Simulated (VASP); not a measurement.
Write the native input for VASP 6.6.1 that does the following.

| Property | Result |
| --- | --- |
| Task | single point |
| Functional | LDA |
| Potentials or basis | VASP PAW LDA potentials, release 64 (S, Mo_sv, Se) |
| Cutoff | 400 eV |
| k mesh | 12 × 12 × 1 |
| Occupations | gaussian, width 0.04 eV |
| Spin | no spin polarisation |
| Dipole correction | yes |
| Further INCAR settings | ALGO = Normal; EDIFF = 1e-06; NBANDS = 20; NELMDL = -8 |

The structure of MoSeS lies in POSCAR:

```
MoSeS
1.0
    3.1813231533      0.0000000000      0.0000000000
   -1.5906615767      2.7551066684      0.0000000000
    0.0000000000      0.0000000000     24.9540815888
S Mo Se
1 1 1
Direct
    0.6666666667      0.3333333333      0.5485347256
    0.3333333333      0.6666666667      0.6140796500
    0.6666666667      0.3333333333      0.6812931031
```

One way to write it, as run:

INCAR

```
PREC     = Accurate       # precision mode
ENCUT    = 400            # plane-wave cutoff, eV
EDIFF    = 1E-6           # SCF threshold, eV
ISMEAR   = 0              # smearing method
SIGMA    = 0.04           # smearing width, eV
LREAL    = False          # projectors in reciprocal space
LASPH    = True           # aspherical terms in the spheres
NELM     = 120            # most SCF steps
ALGO     = Normal         # electronic algorithm
ISIF     = 2              # what is computed and relaxed
LWAVE    = False          # write WAVECAR
LCHARG   = True           # write CHGCAR
LDIPOL   = True         
IDIPOL   = 3            
DIPOL    = 0.5 0.5 0.615
LELF     = True           # ELF
LVHAR    = True         
LVACPOTAV= True         
NBANDS   = 20             # bands
GGA_COMPAT= False        
NELMDL   = -8
```

KPOINTS

```
regular mesh
0
Gamma
  12 12 1
```

Potentials or basis: VASP PAW LDA potentials, release 64 (S, Mo_sv, Se).

The run is started by

```sh
$ cat potpaw_LDA.64/S/POTCAR potpaw_LDA.64/Mo_sv/POTCAR potpaw_LDA.64/Se/POTCAR > POTCAR
$ mpirun -np 1 vasp_std > vasp.out
```

Results of the run:

```json
{"Largest force": "1.847 eV/Å", "Band gap on the k mesh": "1.59 eV (least direct gap 1.83 eV)"}
```

Wall time 110 s on 1 thread of Intel Xeon 8481C (shared host), peak memory 0.26 GiB.
